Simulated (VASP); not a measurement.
## Ru: single point with PBEsol

The system is Ru.

```
Ru
1.0
    -1.50919    1.50919    1.50919
     1.50919   -1.50919    1.50919
     1.50919    1.50919   -1.50919
Ru
1
Cartesian
  0.0000 0.0000 0.0000
```

This isn't the form of Ru at room conditions, which is hcp.

- Program: VASP 6.6.1
- Task: single point
- Functional: PBEsol
- Potentials or basis: VASP PAW PBE potentials, release 64 (Ru_pv)
- Cutoff: 500 eV
- k mesh: 20 × 20 × 20
- Occupations: gaussian, width 0.1 eV
- Spin: no spin polarisation
- Dipole correction: no
- Further INCAR settings: ALGO = Normal; EDIFF = 1e-06; NBANDS = 13

```
Pressure               : 0.0 GPa
Band gap on the k mesh : zero (bands 7 and 8 overlap by 3.70 eV)
```

Levels at points of the mesh, in eV from the Fermi level:
```
           k point  band 3  band 4  band 5  band 6  band 7  band 8  band 9  band 10  band 11  band 12
(0.00, 0.00, 0.00)  -42.51   -8.15   -2.87   -2.87   -2.87   -0.10   -0.10    10.38    17.12    17.12
(0.50, 0.00, 0.00)  -42.52   -6.33   -4.67   -0.11    0.38    1.15    2.52    10.29    10.49    13.60
(0.50, 0.50, 0.50)  -43.25   -6.43   -6.43    1.89    1.89    1.89    9.35     9.35     9.35    10.38
```

Run time: 26 s on 1 thread of Intel Xeon 8481C, on a shared host, peak memory 0.16 GiB.

Caveat: the PAW data sets were made with another functional, which shifts forces and pressure a little.
